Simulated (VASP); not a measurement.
Re:

```
Re
1.0
     2.76534    0.00000    0.00000
    -1.38267    2.39485    0.00000
     0.00000    0.00000    4.47358
Re
2
Direct
  0.33333 0.66667 0.25000
  0.66667 0.33333 0.75000
```

Base run:

```yaml
Program: VASP 6.6.1
Functional: revPBE
Potentials_or_basis: VASP PAW PBE potentials, release 64 (Re)
Cutoff: 600 eV
k_mesh: 9 × 9 × 6
Occupations: gaussian, width 0.1 eV
Spin: no spin polarisation
```

Its results: band gap on the k mesh zero (bands 7 and 8 overlap by 2.88 eV); pressure 5.8 GPa.

**Question.** The run is repeated on the same cell with these changes: functional from revPBE to PBEsol. What comes out?

**Answer.** Band gap on the k mesh zero (bands 7 and 8 overlap by 2.89 eV); pressure -6.6 GPa.

PBEsol binds more tightly than revPBE, so the same cell stands under less pressure.

Caveats: the PAW data sets were made with another functional, which shifts forces and pressure a little; spin-orbit coupling is left out, which moves the levels of the heavy elements; the cell stands under pressure (at least some runs); the cell stands under tension (at least some runs).

Wall times with 2 atoms in the input: revPBE single point, 11 s; PBEsol single point, 11 s. They ran on one MPI rank of AMD EPYC 9R45 (Zen 5). Launch command: `mpirun -np 1 vasp_std > vasp.out`. This isn't a like-for-like benchmark. The hosts were shared with other jobs.
